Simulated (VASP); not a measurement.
# Rh (Im-3m) in VASP: notebook

Rh is run at these levels: r2SCAN; tasks: single point.

All numbers are computed with VASP 6.6.1; they aren't measurements. Logs are shortened: lines on timing, memory, paths and dates and some standing lists are left out, and cuts for length are marked.

## 1. The cell of the first run

The structure is cubic, space group Im-3m (No. 229). Conventional cell: a = 3.044 Å, b = 3.044 Å, c = 3.044 Å, α = 90.00°, β = 90.00°, γ = 90.00°. Rh (site symmetry m-3m) has 14 Rh at 2.64 to 3.04 Å within 3.5 Å.

This isn't the form of Rh at room conditions, which is fcc.

## 2. Single point, r2SCAN (14.10 Å³/atom)

Contents of POSCAR:

```
Rh
1.0
   -1.5218153477      1.5218153477      1.5218153477
    1.5218153477     -1.5218153477      1.5218153477
    1.5218153477      1.5218153477     -1.5218153477
Rh
1
Direct
    0.0000000000      0.0000000000      0.0000000000
```

Contents of INCAR.step1:

```
ALGO = Normal
EDIFF = 1E-5
ENCUT = 680
GGA = PE
GGA_COMPAT = False
ISMEAR = 0
LASPH = True
LCHARG = False
LREAL = False
LWAVE = True
NBANDS = 14
NELM = 120
PREC = Accurate
SIGMA = 0.05
```

Contents of INCAR.step2:

```
ALGO = Normal
EDIFF = 1E-6
ENCUT = 680
GGA_COMPAT = False
ISIF = 2
ISMEAR = 0
ISTART = 1
LASPH = True
LCHARG = False
LMIXTAU = True
LREAL = False
LWAVE = False
METAGGA = R2SCAN
NBANDS = 14
NELM = 120
PREC = Accurate
SIGMA = 0.05
```

Contents of KPOINTS:

```
k-points
0
Gamma
  20 20 20
```

Potentials or basis: VASP PAW PBE potentials, release 64 (Rh_sv_GW).

Command:

```bash
> cat potpaw_PBE.64/Rh_sv_GW/POTCAR > POTCAR
> cp INCAR.step1 INCAR
> mpirun -np 1 vasp_std > vasp.out
> cp INCAR.step2 INCAR
> mpirun -np 1 vasp_std > vasp.out
```

OUTCAR:

```text
EDIFF = 1E-6
   ENCUT = 680
   ISIF = 2
   ISMEAR = 0
   ISTART = 1
   LASPH = True
   LREAL = False
   METAGGA = R2SCAN
   NELM = 120
   PREC = Accurate

 ion  position               nearest neighbor table
   1  0.000  0.000  0.000-

  LATTYP: Found a body centered cubic cell.
 ALAT       =     3.0436306954

  Lattice vectors:

 A1 = (  -1.5218153477,   1.5218153477,   1.5218153477)
 A2 = (   1.5218153477,  -1.5218153477,   1.5218153477)
 A3 = (   1.5218153477,   1.5218153477,  -1.5218153477)

Analysis of symmetry for initial positions (statically):
=====================================================================
 Subroutine PRICEL returns:
 Original cell was already a primitive cell.

 Routine SETGRP: Setting up the symmetry group for a
 body centered cubic supercell.

 Subroutine GETGRP returns: Found 48 space group operations
 (whereof 48 operations were pure point group operations)
 out of a pool of 48 trial point group operations.

The static configuration has the point symmetry O_h .

Analysis of symmetry for dynamics (positions and initial velocities):
=====================================================================
 Subroutine PRICEL returns:
 Original cell was already a primitive cell.

 Routine SETGRP: Setting up the symmetry group for a
 body centered cubic supercell.

 Subroutine GETGRP returns: Found 48 space group operations
 (whereof 48 operations were pure point group operations)
 out of a pool of 48 trial point group operations.

The dynamic configuration has the point symmetry O_h .

 Subroutine INISYM returns: Found 48 space group operations
 (whereof 48 operations are pure point group operations),
 and found     1 'primitive' translations

----------------------------------------------------------------------------------------

                                     Primitive cell

  volume of cell :      14.0976

  direct lattice vectors                    reciprocal lattice vectors
    -1.521815348  1.521815348  1.521815348     0.000000000  0.328554973  0.328554973
     1.521815348 -1.521815348  1.521815348     0.328554973  0.000000000  0.328554973
     1.521815348  1.521815348 -1.521815348     0.328554973  0.328554973  0.000000000

  length of vectors
     2.635861502  2.635861502  2.635861502     0.464646898  0.464646898  0.464646898

[... 83 lines left out ...]
   NFREE  =      0    steps in history (QN), initial steepest desc. (CG)
   ISIF   =      2    stress and relaxation
   ISYM   =      2    0-nonsym 1-usesym 2-fastsym
   POTIM  = 0.5000    time-step for ionic-motion
   TEBEG  =    0.0;   TEEND  =   0.0 temperature during run
   PSTRESS=    0.0 pullay stress
   NELECT =      17.0000    total number of electrons
   NUPDOWN=      -1.0000    fix difference up-down
   EMIN   =  10.00;   EMAX   =-10.00  energy-range for DOS
   EFERMI =   0.00;   METHOD = LEGACY
   ISMEAR =     0;   SIGMA  =   0.05  broadening in eV -4-tet -1-fermi 0-gaus
   EFERMI_NEDOS =   21; number of points for ismear=-14 and -15
   IALGO  =     38    algorithm
   IMIX   =      4    mixing-type and parameters
     AMIX     =   0.40;   BMIX     =  1.00
     AMIX_MAG =   1.60;   BMIX_MAG =  1.00
  volume/ion in A,a.u.               =      14.10        95.14
  Fermi-wavevector in a.u.,A,eV,Ry     =   1.742512  3.292871 41.312037  3.036349
  Thomas-Fermi vector in A             =   2.814763
   LORBIT       =      0    0 simple, 1 ext, 2 COOP (PROOUT), +10 PAW based schemes
   METAGGA = R2SCAN    functional components
   LHFCALC =     F    Hartree Fock is set to
   AEXX    =    0.0000 exact exchange contribution
   IVDW    =     0    specifies the selected vdW correction
   LEPSILON=     F    determine dielectric tensor
   LRPA    =     F    only Hartree local field effects (RPA)
 non-spin polarized calculation
 Gauss-broadening in eV      SIGMA  =   0.05
  energy-cutoff  :      680.00
  volume of cell :       14.10
 maximum number of plane-waves:       586
   NGX = 11   NGY = 11   NGZ = 11

 number of electron      17.0000003 magnetization

 Free energy of the ion-electron system (eV)
  ---------------------------------------------------
  ext. energy  EPLUGINS =         0.00000000
  ---------------------------------------------------
  free energy    TOTEN  =       -22.91868108 eV

  energy without entropy =      -22.91576332  energy(sigma->0) =      -22.91722220

 E-fermi :  10.0493     XC(G=0): -15.0429

 val. band max:       10.0487162462   @ k =   0.3500   0.0500   0.0000
 cond. band min:      10.0534162568   @ k =   0.3500   0.2500   0.0500
 fundamental gap:      0.0047000106
 Fermi energy:        10.0493079190

 k-point     1 :       0.0000    0.0000    0.0000
  band No.  band energies     occupation
      1     -70.6474      2.00000
      2     -37.3186      2.00000
      3     -37.3186      2.00000
      4     -37.3186      2.00000
      5       2.3401      2.00000
      6       7.1549      2.00000
      7       7.1549      2.00000
      8       7.1549      2.00000
      9       9.5927      2.00000
     10       9.5927      2.00000
     11      29.1841      0.00000
     12      29.1841      0.00000
     13      29.1841      0.00000
     14      39.7350      0.00000
[... 377 lines left out ...]
      1     -70.5643      2.00000
      2     -37.8096      2.00000
      3     -37.4857      2.00000
      4     -37.3445      2.00000
      5       4.7490      2.00000
      6       6.1502      2.00000
      7       7.4223      2.00000
      8       9.1379      2.00000
      9       9.8976      1.99998
     10      10.5328      0.00000
     11      25.3622      0.00000
     12      27.1845      0.00000
     13      31.4693      0.00000
     14      33.2775      0.00000

 [... further k-points ...]

------------------------ aborting loop because EDIFF is reached ----------------------------------------

  FORCE on cell =-STRESS in cart. coord.  units (eV):
  Direction    XX          YY          ZZ          XY          YZ          ZX
  --------------------------------------------------------------------------------------
  -------------------------------------------------------------------------------------
  Total        0.0104002      0.0104002      0.0104002     -0.0000000      0.0000000      0.0000000
  in kB        1.1819654      1.1819654      1.1819654     -0.0000000      0.0000000      0.0000000
  external PRESSURE =       1.1819654 kB  Pullay stress =       0.0000000 kB

 VOLUME and BASIS-vectors are now :
 -----------------------------------------------------------------------------
  energy-cutoff  :      680.00
  volume of cell :       14.10
      direct lattice vectors                 reciprocal lattice vectors
    -1.521815348  1.521815348  1.521815348     0.000000000  0.328554973  0.328554973
     1.521815348 -1.521815348  1.521815348     0.328554973  0.000000000  0.328554973
     1.521815348  1.521815348 -1.521815348     0.328554973  0.328554973  0.000000000

 POSITION                                       TOTAL-FORCE (eV/Angst)
 -----------------------------------------------------------------------------------
      0.00000      0.00000      0.00000         0.000000      0.000000      0.000000
 -----------------------------------------------------------------------------------
    total drift:                               -0.000000      0.000000      0.000000

  FREE ENERGIE OF THE ION-ELECTRON SYSTEM (eV)
  ---------------------------------------------------
  free  energy   TOTEN  =       -22.9186810841 eV

  energy  without entropy=      -22.9157633173  energy(sigma->0) =      -22.91722220
```

OSZICAR.step1:

```text
N       E                     dE             d eps       ncg     rms          rms(c)
DAV:   1     0.304145973043E+03    0.30415E+03   -0.11383E+04  7222   0.180E+03
DAV:   2     0.107152164365E+02   -0.29343E+03   -0.26769E+03  7198   0.690E+02
DAV:   3    -0.654562651007E+01   -0.17261E+02   -0.16429E+02 10402   0.167E+02
DAV:   4    -0.698593751504E+01   -0.44031E+00   -0.43954E+00  8094   0.302E+01
DAV:   5    -0.701647182635E+01   -0.30534E-01   -0.30531E-01 12088   0.762E+00    0.510E+01
DAV:   6    -0.608558494959E+01    0.93089E+00   -0.19105E+00 11164   0.319E+01    0.216E+01
DAV:   7    -0.605520710148E+01    0.30378E-01   -0.57253E-02 11662   0.328E+00    0.749E+00
DAV:   8    -0.605143386528E+01    0.37732E-02   -0.11444E-02  9120   0.291E+00    0.251E-01
DAV:   9    -0.605142961940E+01    0.42459E-05   -0.29228E-04 11370   0.386E-01    0.132E-01
DAV:  10    -0.605141743600E+01    0.12183E-04   -0.13723E-05  6462   0.564E-02    0.193E-02
DAV:  11    -0.605141860333E+01   -0.11673E-05   -0.29660E-06  4892   0.426E-02
   1 F= -.60514186E+01 E0= -.60495834E+01  d E =-.367042E-02
```

Run time: 2.2 min. Hardware: 1 thread of Intel Xeon Platinum 8375C at 2.90GHz (Ice Lake), shared host; peak memory 0.23 GiB.

What came out:

| Item | Value |
| --- | --- |
| Free energy | -22.9187 eV |
| Pressure | 0.1 GPa |
| Band gap on the k mesh | zero (an odd number of electrons rules out a gap without spin polarisation) |

Caveat: the PAW data sets were made with another functional, which shifts forces and pressure a little.

## 3. Single point, r2SCAN

POSCAR is that of step 2.

Contents of INCAR.step1:

```
SYSTEM = Rh
PREC     = Accurate       ! precision mode
ENCUT    = 680            ! plane-wave cutoff, eV
ISMEAR   = 0              ! smearing method
SIGMA    = 0.05           ! smearing width, eV
LREAL    = .False.        ! projectors in reciprocal space
LASPH    = .True.         ! aspherical terms in the spheres
NELM     = 120            ! most SCF steps
NBANDS   = 14             ! bands
GGA      = PE             ! functional
ALGO     = Normal         ! electronic algorithm
EDIFF    = 1E-5           ! SCF threshold, eV
LWAVE    = .True.         ! write WAVECAR
LCHARG   = .False.        ! write CHGCAR
GGA_COMPAT= .False.
```

Contents of INCAR.step2:

```
SYSTEM = Rh
PREC     = Accurate       ! precision mode
ENCUT    = 680            ! plane-wave cutoff, eV
EDIFF    = 1E-6           ! SCF threshold, eV
ISMEAR   = 0              ! smearing method
SIGMA    = 0.05           ! smearing width, eV
LREAL    = .False.        ! projectors in reciprocal space
LASPH    = .True.         ! aspherical terms in the spheres
NELM     = 120            ! most SCF steps
ALGO     = Normal         ! electronic algorithm
ISIF     = 2              ! what is computed and relaxed
LWAVE    = .False.        ! write WAVECAR
LCHARG   = .False.        ! write CHGCAR
METAGGA  = R2SCAN         ! meta-GGA
LMIXTAU  = .True.       
NBANDS   = 14             ! bands
ISTART   = 1            
GGA_COMPAT= .False.
```

Contents of KPOINTS:

```
Automatic mesh
0
Gamma
  20 20 20
  0 0 0
```

Potentials or basis: VASP PAW PBE potentials, release 64 (Rh_sv_GW).

Command:

```bash
> cat potpaw_PBE.64/Rh_sv_GW/POTCAR > POTCAR
> cp INCAR.step1 INCAR
> mpirun -np 1 vasp_std > vasp.out
> cp INCAR.step2 INCAR
> mpirun -np 1 vasp_std > vasp.out
```

Run time: 2.1 min. Hardware: 1 thread of Intel Xeon Platinum 8488C (Sapphire Rapids), shared host; peak memory 0.23 GiB.

Results (log left out):

```
Free energy            : -22.9187 eV
Pressure               : 0.1 GPa
Band gap on the k mesh : zero (an odd number of electrons rules out a gap without spin polarisation)
```

Levels at points of the mesh, in eV from the Fermi level:
```csv
k point,band 6,band 7,band 8,band 9,band 10,band 11
"(0.00, 0.00, 0.00)",-2.89,-2.89,-2.89,-0.46,-0.46,19.13
"(0.50, 0.00, 0.00)",-4.44,-0.49,-0.10,1.58,1.70,9.81
"(0.50, 0.50, 0.50)",-5.93,1.19,1.19,1.19,10.04,10.04
```

Caveat: the PAW data sets were made with another functional, which shifts forces and pressure a little.

(Part 1 of 2 ends here.)
